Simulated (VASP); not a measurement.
Input of a VASP 6.6.1 run:

INCAR

```
  ALGO = Normal
  EDIFF = 1E-6
  ENCUT = 520
  GGA = CA
  ISIF = 2
  ISMEAR = 0
  LASPH = True
  LCHARG = True
  LELF = True
  LREAL = False
  LVHAR = True
  LWAVE = False
  NBANDS = 28
  NELM = 80
  PREC = Accurate
  SIGMA = 0.01
```

KPOINTS

```
k-points
0
Gamma
  4 4 4
```

File POSCAR:

```
TaAgO3
1.0
    3.9993700000      0.0000000000      0.0000000000
    0.0000000000      3.9993700000      0.0000000000
    0.0000000000      0.0000000000      3.9993700000
Ta Ag O
1 1 3
Direct
    0.0000000000      0.0000000000      0.0000000000
    0.5000000000      0.5000000000      0.5000000000
    0.0000000000      0.0050007876      0.5000000000
    0.0000000000      0.5000000000      0.0000000000
    0.5000000000      0.0000000000      0.0000000000
```

Potentials or basis: VASP PAW LDA potentials, release 64 (Ta_pv, Ag, O).

Launch:

```bash
$ cat potpaw_LDA.64/Ta_pv/POTCAR potpaw_LDA.64/Ag/POTCAR potpaw_LDA.64/O/POTCAR > POTCAR
$ mpirun -np 1 vasp_std > vasp.out
```

**Question.** Estimate the band gap on the k mesh.

**Answer.** 1.49 eV, indirect (least direct gap 2.06 eV).

**Question.** What does it give for the pressure?

**Answer.** -11.7 GPa.

Forces on the atoms (eV/Å):
```
Ta   0.000 -0.027  0.000
Ag   0.000 -0.006  0.000
O    0.000 -0.042  0.000
O    0.000  0.100  0.000
O    0.000 -0.025  0.000
```

Caveat: spin-orbit coupling is left out, which moves the levels of the heavy elements. A k mesh can miss the band edges.

Time and hardware: the LDA single point behind this (5 atoms in its input) took 44 s on one MPI rank of Intel Xeon Platinum 8488C (Sapphire Rapids). The host was shared with other jobs, which can slow a run.
